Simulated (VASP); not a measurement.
# ScRu3 in VASP: a series of runs, part 2 of 2

VASP 6.6.1. The steps go on from the part before.

## 3. Single point, PBE (atoms moved at random)

File INCAR:

```
ALGO = Fast ; EDIFF = 1E-6
ENCUT = 520 ; GGA = PE
ISIF = 2 ; ISMEAR = -1
LASPH = T ; LCHARG = F
LREAL = F ; LWAVE = F
NBANDS = 34 ; NELM = 100
PREC = Accurate ; SIGMA = 0.05
```

File KPOINTS:

```
k-points
0
Gamma
  7 7 7
```

File POSCAR:

```
ScRu3
1.0
    3.9384370000      0.0000000000      0.0000000000
    0.0000000000      3.9384370000      0.0000000000
    0.0000000000      0.0000000000      3.9384370000
Ru Sc
3 1
Direct
    0.5035720000      0.4942510000     -0.0000480000
    0.5010020000      0.0022140000      0.5005980000
   -0.0068540000      0.4968940000      0.4866720000
   -0.0005020000      0.0014440000      0.0077600000
```

Potentials or basis: VASP PAW PBE potentials, release 64 (Ru_pv, Sc_sv).

Command:

```sh
$ cat potpaw_PBE.64/Ru_pv/POTCAR potpaw_PBE.64/Sc_sv/POTCAR > POTCAR
$ mpirun -np 1 vasp_std > vasp.out
```

OUTCAR:

```text
EDIFF = 1E-6
   ENCUT = 520
   GGA = PE
   ISIF = 2
   ISMEAR = -1
   LASPH = T
   LREAL = F
   NELM = 100
   PREC = Accurate

 ion  position               nearest neighbor table
   1  0.504  0.494  1.000-   3 2.72   4 2.75   2 2.76   2 2.76   4 2.78   3 2.78   3 2.79   4 2.79
                             2 2.81   2 2.81   4 2.82   3 2.85
   2  0.501  0.002  0.501-   3 2.75   4 2.76   1 2.76   1 2.76   4 2.77   3 2.78   3 2.79   4 2.80
                             1 2.81   1 2.81   4 2.81   3 2.82
   3  0.993  0.497  0.487-   4 2.71   1 2.72   4 2.74   2 2.75   1 2.78   2 2.78   2 2.79   1 2.79
                             2 2.82   4 2.83   1 2.85   4 2.86
   4  0.999  0.001  0.008-   3 2.71   3 2.74   1 2.75   2 2.76   2 2.77   1 2.78   1 2.79   2 2.80
                             2 2.81   1 2.82   3 2.83   3 2.86

  LATTYP: Found a simple cubic cell.
 ALAT       =     3.9384370000

  Lattice vectors:

 A1 = (   3.9384370000,   0.0000000000,   0.0000000000)
 A2 = (   0.0000000000,   3.9384370000,   0.0000000000)
 A3 = (   0.0000000000,   0.0000000000,   3.9384370000)

Analysis of symmetry for initial positions (statically):
=====================================================================
 Subroutine PRICEL returns:
 Original cell was already a primitive cell.

 Routine SETGRP: Setting up the symmetry group for a
 simple cubic supercell.

 Subroutine GETGRP returns: Found  1 space group operations
 (whereof  1 operations were pure point group operations)
 out of a pool of 48 trial point group operations.

The static configuration has the point symmetry C_1 .

Analysis of symmetry for dynamics (positions and initial velocities):
=====================================================================
 Subroutine PRICEL returns:
 Original cell was already a primitive cell.

 Routine SETGRP: Setting up the symmetry group for a
 simple cubic supercell.

 Subroutine GETGRP returns: Found  1 space group operations
[... 126 lines left out ...]
     AMIX     =   0.40;   BMIX     =  1.00
     AMIX_MAG =   1.60;   BMIX_MAG =  1.00
  volume/ion in A,a.u.               =      15.27       103.06
  Fermi-wavevector in a.u.,A,eV,Ry     =   1.561383  2.950587 33.169889  2.437918
  Thomas-Fermi vector in A             =   2.664457
   LORBIT       =      0    0 simple, 1 ext, 2 COOP (PROOUT), +10 PAW based schemes
   GGA     = PE    functional components
   LHFCALC =     F    Hartree Fock is set to
   AEXX    =    0.0000 exact exchange contribution
   IVDW    =     0    specifies the selected vdW correction
   LEPSILON=     F    determine dielectric tensor
   LRPA    =     F    only Hartree local field effects (RPA)
 non-spin polarized calculation
 RMM-DIIS sequential band-by-band and
  energy-cutoff  :      520.00
  volume of cell :       61.09
 maximum number of plane-waves:      1663
 NGX is ok and might be reduce to    30
   NGX = 15   NGY = 15   NGZ = 15

 number of electron      52.9999990 magnetization

 Free energy of the ion-electron system (eV)
  ---------------------------------------------------
  ext. energy  EPLUGINS =         0.00000000
  ---------------------------------------------------
  free energy    TOTEN  =       -34.00389214 eV

  energy without entropy =      -33.93341816  energy(sigma->0) =      -33.96865515

 E-fermi :   9.5467     XC(G=0): -13.0123

 val. band max:        9.5467398458   @ k =  -0.4286   0.1429   0.1429
 cond. band min:       9.5471736907   @ k =  -0.4286  -0.1429   0.1429
 fundamental gap:      0.0004338449
 Fermi energy:         9.5467425288

 k-point     1 :       0.0000    0.0000    0.0000
  band No.  band energies     occupation
      1     -38.6347      2.00000
      2     -32.9296      2.00000
      3     -32.9219      2.00000
      4     -32.9189      2.00000
      5     -32.5663      2.00000
      6     -32.5630      2.00000
[... 877 lines left out ...]
     33      13.3572      0.00000
     34      13.9353      0.00000

 [... further k-points ...]

------------------------ aborting loop because EDIFF is reached ----------------------------------------

  FORCE on cell =-STRESS in cart. coord.  units (eV):
  Direction    XX          YY          ZZ          XY          YZ          ZX
  --------------------------------------------------------------------------------------
  -------------------------------------------------------------------------------------
  Total       -0.4631753     -0.3635190     -0.5063377      0.0045280      0.0172573      0.0148689
  in kB      -12.1474266     -9.5337986    -13.2794210      0.1187530      0.4525963      0.3899577
  external PRESSURE =     -11.6535487 kB  Pullay stress =       0.0000000 kB

 VOLUME and BASIS-vectors are now :
 -----------------------------------------------------------------------------
  energy-cutoff  :      520.00
  volume of cell :       61.09
      direct lattice vectors                 reciprocal lattice vectors
     3.938437000  0.000000000  0.000000000     0.253907832  0.000000000  0.000000000
     0.000000000  3.938437000  0.000000000     0.000000000  0.253907832  0.000000000
     0.000000000  0.000000000  3.938437000     0.000000000  0.000000000  0.253907832

 POSITION                                       TOTAL-FORCE (eV/Angst)
 -----------------------------------------------------------------------------------
      1.98329      1.94658      3.93825        -0.133921      0.180283     -0.114798
      1.97316      0.00872      1.97157        -0.082884     -0.074200      0.189407
      3.91144      1.95699      1.91673         0.071010      0.133576      0.444138
      3.93646      0.00569      0.03056         0.145795     -0.239659     -0.518747
 -----------------------------------------------------------------------------------
    total drift:                                0.000253     -0.000222     -0.000028

  FREE ENERGIE OF THE ION-ELECTRON SYSTEM (eV)
  ---------------------------------------------------
  free  energy   TOTEN  =       -34.0038921447 eV

  energy  without entropy=      -33.9334181554  energy(sigma->0) =      -33.96865515
```

stdout:

```text
POSCAR found type information on POSCAR RuSc
 POSCAR found :  2 types and       4 ions
 scaLAPACK will be used
 LDA part: xc-table for (Slater+PW92), standard interpolation
 POSCAR, INCAR and KPOINTS ok, starting setup
 FFT: planning ... GRIDC
 FFT: planning ... GRID_SOFT
 FFT: planning ... GRID
 WAVECAR not read
 entering main loop
```

Wall time 9.4 min (1 thread of Intel Xeon 8259CL, shared host); peak memory 0.39 GiB.

Results:

```yaml
Free_energy: -34.0039 eV
Pressure: -1.2 GPa
Largest_force: 0.590 eV/Å
Band_gap_on_the_k_mesh: zero (an odd number of electrons rules out a gap without spin polarisation)
```

Forces in eV/Å, atoms in the order of the input:
```
Ru  -0.134  0.180 -0.115
Ru  -0.083 -0.074  0.189
Ru   0.071  0.134  0.444
Sc   0.146 -0.240 -0.519
```

Stress tensor (GPa, compression positive):
```
-1.21  0.01  0.04
 0.01 -0.95  0.05
 0.04  0.05 -1.33
```

Caveat: the cell differs from its parent crystal (atoms moved at random).
